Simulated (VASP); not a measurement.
# Sc3HgPb (Pm-3m) in VASP: single point with r2SCAN

Aim: the single point of Sc3HgPb with r2SCAN.

Everything below comes from runs of VASP 6.6.1. Logs are shortened: lines on timing, memory, paths and dates and some standing lists are left out, and cuts for length are marked.

## 1. The cell of the first run

It takes space group Pm-3m (No. 221, cubic). Conventional cell: a = 4.954 Å, b = 4.954 Å, c = 4.954 Å, α = 90.00°, β = 90.00°, γ = 90.00°. Pb (site symmetry m-3m) has 12 Sc at 3.50 Å and 8 Hg at 4.29 Å within 4.6 Å. Within 3.3 Å of Hg (site symmetry m-3m) lie 6 Sc at 2.48 Å. Sc (site symmetry 4/mmm) has 2 Hg at 2.48 Å within 3.3 Å.

## 2. Single point, r2SCAN

Input file POSCAR:

```
Sc3HgPb
1.0
    4.9540060000      0.0000000000      0.0000000000
    0.0000000000      4.9540060000      0.0000000000
    0.0000000000      0.0000000000      4.9540060000
Pb Hg Sc
1 1 3
Direct
    0.0000000000      0.0000000000      0.0000000000
    0.5000000000      0.5000000000      0.5000000000
    0.0000000000      0.5000000000      0.5000000000
    0.5000000000      0.0000000000      0.5000000000
    0.5000000000      0.5000000000      0.0000000000
```

Input file INCAR.step1:

```
PREC     = Accurate       # precision mode
ENCUT    = 550            # plane-wave cutoff, eV
ISMEAR   = -1             # smearing method
SIGMA    = 0.0766         # smearing width, eV
LREAL    = False          # projectors in reciprocal space
LASPH    = True           # aspherical terms in the spheres
NELM     = 120            # most SCF steps
NBANDS   = 38             # bands
GGA      = PE             # functional
ALGO     = Normal         # electronic algorithm
EDIFF    = 1E-5           # SCF threshold, eV
LWAVE    = True           # write WAVECAR
LCHARG   = False          # write CHGCAR
GGA_COMPAT= False
```

Input file INCAR.step2:

```
PREC     = Accurate       # precision mode
ENCUT    = 550            # plane-wave cutoff, eV
EDIFF    = 1E-6           # SCF threshold, eV
ISMEAR   = -1             # smearing method
SIGMA    = 0.0766         # smearing width, eV
LREAL    = False          # projectors in reciprocal space
LASPH    = True           # aspherical terms in the spheres
NELM     = 120            # most SCF steps
ALGO     = Normal         # electronic algorithm
ISIF     = 2              # what is computed and relaxed
LWAVE    = False          # write WAVECAR
LCHARG   = False          # write CHGCAR
METAGGA  = R2SCAN         # meta-GGA
LMIXTAU  = True         
NBANDS   = 38             # bands
ISTART   = 1            
GGA_COMPAT= False
```

Input file KPOINTS:

```
Automatic mesh
0
Gamma
  7 7 7
```

Potentials or basis: VASP PAW PBE potentials, release 64 (Pb_d, Hg, Sc_sv).

Run with:

```sh
$ cat potpaw_PBE.64/Pb_d/POTCAR potpaw_PBE.64/Hg/POTCAR potpaw_PBE.64/Sc_sv/POTCAR > POTCAR
$ cp INCAR.step1 INCAR
$ mpirun -np 1 vasp_std > vasp.out
$ cp INCAR.step2 INCAR
$ mpirun -np 1 vasp_std > vasp.out
```

OUTCAR:

```text
PREC = Accurate
   ENCUT = 550
   EDIFF = 1E-6
   ISMEAR = -1
   LREAL = False
   LASPH = True
   NELM = 120
   ISIF = 2
   METAGGA = R2SCAN
   ISTART = 1

 ion  position               nearest neighbor table
   1  0.000  0.000  0.000-   3 3.50   4 3.50   5 3.50   3 3.50   4 3.50   3 3.50   5 3.50   3 3.50
                             4 3.50   5 3.50   4 3.50   5 3.50
   2  0.500  0.500  0.500-   3 2.48   4 2.48   5 2.48   5 2.48   4 2.48   3 2.48
   3  0.000  0.500  0.500-   2 2.48   2 2.48   1 3.50   1 3.50   1 3.50   1 3.50
   4  0.500  0.000  0.500-   2 2.48   2 2.48   1 3.50   1 3.50   1 3.50   1 3.50
   5  0.500  0.500  0.000-   2 2.48   2 2.48   1 3.50   1 3.50   1 3.50   1 3.50

  LATTYP: Found a simple cubic cell.
 ALAT       =     4.9540060000

  Lattice vectors:

 A1 = (   4.9540060000,   0.0000000000,   0.0000000000)
 A2 = (   0.0000000000,   4.9540060000,   0.0000000000)
 A3 = (   0.0000000000,   0.0000000000,   4.9540060000)

Analysis of symmetry for initial positions (statically):
=====================================================================
 Subroutine PRICEL returns:
 Original cell was already a primitive cell.

 Routine SETGRP: Setting up the symmetry group for a
 simple cubic supercell.

 Subroutine GETGRP returns: Found 48 space group operations
 (whereof 48 operations were pure point group operations)
 out of a pool of 48 trial point group operations.

The static configuration has the point symmetry O_h .

Analysis of symmetry for dynamics (positions and initial velocities):
=====================================================================
 Subroutine PRICEL returns:
 Original cell was already a primitive cell.

 Routine SETGRP: Setting up the symmetry group for a
 simple cubic supercell.

 Subroutine GETGRP returns: Found 48 space group operations
 (whereof 48 operations were pure point group operations)
 out of a pool of 48 trial point group operations.

The dynamic configuration has the point symmetry O_h .

 Subroutine INISYM returns: Found 48 space group operations
 (whereof 48 operations are pure point group operations),
 and found     1 'primitive' translations

----------------------------------------------------------------------------------------

                                     Primitive cell

  volume of cell :     121.5821

  direct lattice vectors                    reciprocal lattice vectors
     4.954006000  0.000000000  0.000000000     0.201856841  0.000000000  0.000000000
     0.000000000  4.954006000  0.000000000     0.000000000  0.201856841  0.000000000
     0.000000000  0.000000000  4.954006000     0.000000000  0.000000000  0.201856841

  length of vectors
     4.954006000  4.954006000  4.954006000     0.201856841  0.201856841  0.201856841

  position of ions in fractional coordinates (direct lattice)
     0.000000000  0.000000000  0.000000000
     0.500000000  0.500000000  0.500000000
     0.000000000  0.500000000  0.500000000
     0.500000000  0.000000000  0.500000000
     0.500000000  0.500000000  0.000000000

  ion indices of the primitive-cell ions
   primitive index   ion index
                 1           1
                 2           2
                 3           3
                 4           4
                 5           5

----------------------------------------------------------------------------------------

 KPOINTS: Automatic mesh

Automatic generation of k-mesh.
 Grid dimensions read from file:
 generate k-points for:    7    7    7

 Generating k-lattice:

  Cartesian coordinates                     Fractional coordinates (reciprocal lattice)
     0.028836692  0.000000000  0.000000000     0.142857143  0.000000000  0.000000000
     0.000000000  0.028836692  0.000000000     0.000000000  0.142857143  0.000000000
     0.000000000  0.000000000  0.028836692     0.000000000  0.000000000  0.142857143

  Length of vectors
     0.028836692  0.028836692  0.028836692

  Shift w.r.t. Gamma in fractional coordinates (k-lattice)
     0.000000000  0.000000000  0.000000000

 Subroutine IBZKPT returns following result:
 ===========================================

 Found     20 irreducible k-points:

 Following reciprocal coordinates:
            Coordinates               Weight
  0.000000  0.000000  0.000000      1.000000
  0.142857  0.000000  0.000000      6.000000
  0.285714  0.000000  0.000000      6.000000
  0.428571  0.000000  0.000000      6.000000
  0.142857  0.142857  0.000000     12.000000
  0.285714  0.142857  0.000000     24.000000
[... 12 lines left out ...]
  0.428571  0.428571  0.285714     24.000000
  0.428571  0.428571  0.428571      8.000000
   k-points           NKPTS =     20   k-points in BZ     NKDIM =     20   number of bands    NBANDS=     38
   number of dos      NEDOS =    301   number of ions     NIONS =      5
   total plane-waves  NPLWV =  64000
   dimension x,y,z NGX =    40 NGY =   40 NGZ =   40
   dimension x,y,z NGXF=    80 NGYF=   80 NGZF=   80
   ions per type =               1   1   3
   NGX,Y,Z   is equivalent  to a cutoff of  13.42, 13.42, 13.42 a.u.
   NGXF,Y,Z  is equivalent  to a cutoff of  26.85, 26.85, 26.85 a.u.
 SYSTEM =  unknown system
   PREC   = accura    normal or accurate (medium, high low for compatibility)
   ISTART =      1    job   : 0-new  1-cont  2-samecut
   ICHARG =      0    charge: 1-file 2-atom 10-const
   ISPIN  =      1    spin polarized calculation?
   LNONCOLLINEAR =      F non collinear calculations
   LSORBIT =      F    spin-orbit coupling
   LASPH  =      T    aspherical Exc in radial PAW
   ENCUT  =  550.0 eV  40.42 Ry    6.36 a.u.   9.47  9.47  9.47*2*pi/ulx,y,z
   NELM   =    120;   NELMIN=  2; NELMDL=  0     # of ELM steps
   EDIFF  = 0.1E-05   stopping-criterion for ELM
   LREAL  =      F    real-space projection
   EDIFFG = 0.1E-04   stopping-criterion for IOM
   NSW    =      0    number of steps for IOM
   IBRION =     -1    ionic relax: 0-MD 1-quasi-New 2-CG
   NFREE  =      0    steps in history (QN), initial steepest desc. (CG)
   ISIF   =      2    stress and relaxation
   ISYM   =      2    0-nonsym 1-usesym 2-fastsym
   POTIM  = 0.5000    time-step for ionic-motion
   TEBEG  =    0.0;   TEEND  =   0.0 temperature during run
   PSTRESS=    0.0 pullay stress
   NELECT =      59.0000    total number of electrons
   NUPDOWN=      -1.0000    fix difference up-down
   EMIN   =  10.00;   EMAX   =-10.00  energy-range for DOS
   EFERMI =   0.00;   METHOD = LEGACY
   ISMEAR =    -1;   SIGMA  =   0.08  broadening in eV -4-tet -1-fermi 0-gaus
   EFERMI_NEDOS =   21; number of points for ismear=-14 and -15
   IALGO  =     38    algorithm
   IMIX   =      4    mixing-type and parameters
     AMIX     =   0.40;   BMIX     =  1.00
     AMIX_MAG =   1.60;   BMIX_MAG =  1.00
  volume/ion in A,a.u.               =      24.32       164.10
  Fermi-wavevector in a.u.,A,eV,Ry     =   1.286478  2.431091 22.517985  1.655025
  Thomas-Fermi vector in A             =   2.418550
   LORBIT       =      0    0 simple, 1 ext, 2 COOP (PROOUT), +10 PAW based schemes
   METAGGA = R2SCAN    functional components
   LHFCALC =     F    Hartree Fock is set to
   AEXX    =    0.0000 exact exchange contribution
   IVDW    =     0    specifies the selected vdW correction
   LEPSILON=     F    determine dielectric tensor
   LRPA    =     F    only Hartree local field effects (RPA)
 non-spin polarized calculation
  energy-cutoff  :      550.00
  volume of cell :      121.58
 maximum number of plane-waves:      3596
 NGX is ok and might be reduce to    40

 number of electron      58.9999989 magnetization

 Free energy of the ion-electron system (eV)
  ---------------------------------------------------
  ext. energy  EPLUGINS =         0.00000000
  ---------------------------------------------------
  free energy    TOTEN  =      -138.82091172 eV

  energy without entropy =     -138.76897609  energy(sigma->0) =     -138.79494391

 E-fermi :   4.8298     XC(G=0): -10.9905

 val. band max:        4.8196085175   @ k =   0.2857   0.1429   0.0000
 cond. band min:       4.8484902943   @ k =   0.1429   0.1429   0.1429
 fundamental gap:      0.0288817768
 Fermi energy:         4.8298270184

 k-point     1 :       0.0000    0.0000    0.0000
  band No.  band energies     occupation
      1     -47.0994      2.00000
      2     -47.0731      2.00000
      3     -47.0731      2.00000
      4     -24.8602      2.00000
      5     -24.8602      2.00000
      6     -24.8602      2.00000
[... 30 lines left out ...]
     37       8.1219      0.00000
     38       8.1968      0.00000

 k-point     2 :       0.1429    0.0000    0.0000
  band No.  band energies     occupation
      1     -47.0980      2.00000
      2     -47.0736      2.00000
      3     -47.0731      2.00000
      4     -24.8609      2.00000
      5     -24.8562      2.00000
      6     -24.8562      2.00000
[... 30 lines left out ...]
     37       7.6934      0.00000
     38       7.9211      0.00000

 k-point     3 :       0.2857    0.0000    0.0000
  band No.  band energies     occupation
      1     -47.0945      2.00000
      2     -47.0751      2.00000
      3     -47.0731      2.00000
      4     -24.8626      2.00000
      5     -24.8458      2.00000
      6     -24.8458      2.00000
[... 30 lines left out ...]
     37       7.2050      0.00000
     38       7.5867      0.00000

 k-point     4 :       0.4286    0.0000    0.0000
  band No.  band energies     occupation
      1     -47.0911      2.00000
      2     -47.0768      2.00000
      3     -47.0730      2.00000
      4     -24.8643      2.00000
      5     -24.8350      2.00000
      6     -24.8350      2.00000
[... 30 lines left out ...]
     37       7.1315      0.00000
     38       7.1436      0.00000
[... 539 lines left out ...]
      4     -24.9415      2.00000
      5     -24.8293      2.00000
      6     -24.8259      2.00000
[... 30 lines left out ...]
     37       7.1145      0.00000
     38       7.2179      0.00000

 k-point    19 :       0.4286    0.4286    0.2857
  band No.  band energies     occupation
      1     -47.0801      2.00000
      2     -47.0768      2.00000
      3     -47.0765      2.00000
      4     -24.9630      2.00000
      5     -24.8398      2.00000
      6     -24.8276      2.00000
[... 30 lines left out ...]
     37       6.9976      0.00000
     38       7.2390      0.00000

 k-point    20 :       0.4286    0.4286    0.4286
  band No.  band energies     occupation
      1     -47.0781      2.00000
      2     -47.0768      2.00000
      3     -47.0768      2.00000
      4     -24.9856      2.00000
      5     -24.8401      2.00000
      6     -24.8392      2.00000
[... 30 lines left out ...]
     37       6.7893      0.00000
     38       7.2786      0.00000

------------------------ aborting loop because EDIFF is reached ----------------------------------------

  FORCE on cell =-STRESS in cart. coord.  units (eV):
  Direction    XX          YY          ZZ          XY          YZ          ZX
  --------------------------------------------------------------------------------------
  -------------------------------------------------------------------------------------
  Total       10.5270019     10.5270019     10.5270019     -0.0000000      0.0000000     -0.0000000
  in kB      138.7221140    138.7221140    138.7221140     -0.0000000      0.0000000     -0.0000000
  external PRESSURE =     138.7221140 kB  Pullay stress =       0.0000000 kB

 VOLUME and BASIS-vectors are now :
 -----------------------------------------------------------------------------
  energy-cutoff  :      550.00
  volume of cell :      121.58
      direct lattice vectors                 reciprocal lattice vectors
     4.954006000  0.000000000  0.000000000     0.201856841  0.000000000  0.000000000
     0.000000000  4.954006000  0.000000000     0.000000000  0.201856841  0.000000000
     0.000000000  0.000000000  4.954006000     0.000000000  0.000000000  0.201856841

 POSITION                                       TOTAL-FORCE (eV/Angst)
 -----------------------------------------------------------------------------------
      0.00000      0.00000      0.00000         0.000000      0.000000      0.000000
      2.47700      2.47700      2.47700         0.000000      0.000000      0.000000
      0.00000      2.47700      2.47700         0.000000      0.000000      0.000000
      2.47700      0.00000      2.47700         0.000000      0.000000      0.000000
      2.47700      2.47700      0.00000         0.000000      0.000000      0.000000
 -----------------------------------------------------------------------------------
    total drift:                               -0.000000     -0.000000     -0.000000

  FREE ENERGIE OF THE ION-ELECTRON SYSTEM (eV)
  ---------------------------------------------------
  free  energy   TOTEN  =      -138.8209117214 eV

  energy  without entropy=     -138.7689760910  energy(sigma->0) =     -138.79494391
```

It used 430 s of CPU time on 1 thread of Intel Xeon 8481C, with other jobs on the host.

Results:

| Property | Result |
| --- | --- |
| Free energy | -138.8209 eV |
| Pressure | 13.9 GPa |
| Band gap on the k mesh | zero (an odd number of electrons rules out a gap without spin polarisation) |

Levels at points of the mesh, in eV from the Fermi level:
```csv
k point,band 28,band 29,band 30,band 31,band 32,band 33
"(0.00, 0.00, 0.00)",-0.27,-0.27,0.90,0.90,0.90,1.38
```

Caveat: the cell stands under pressure; the PAW data sets were made with another functional, which shifts forces and pressure a little; spin-orbit coupling is left out, which moves the levels of the heavy elements.

The gap in the log of VASP goes by the Fermi energy; the results here count the filled bands.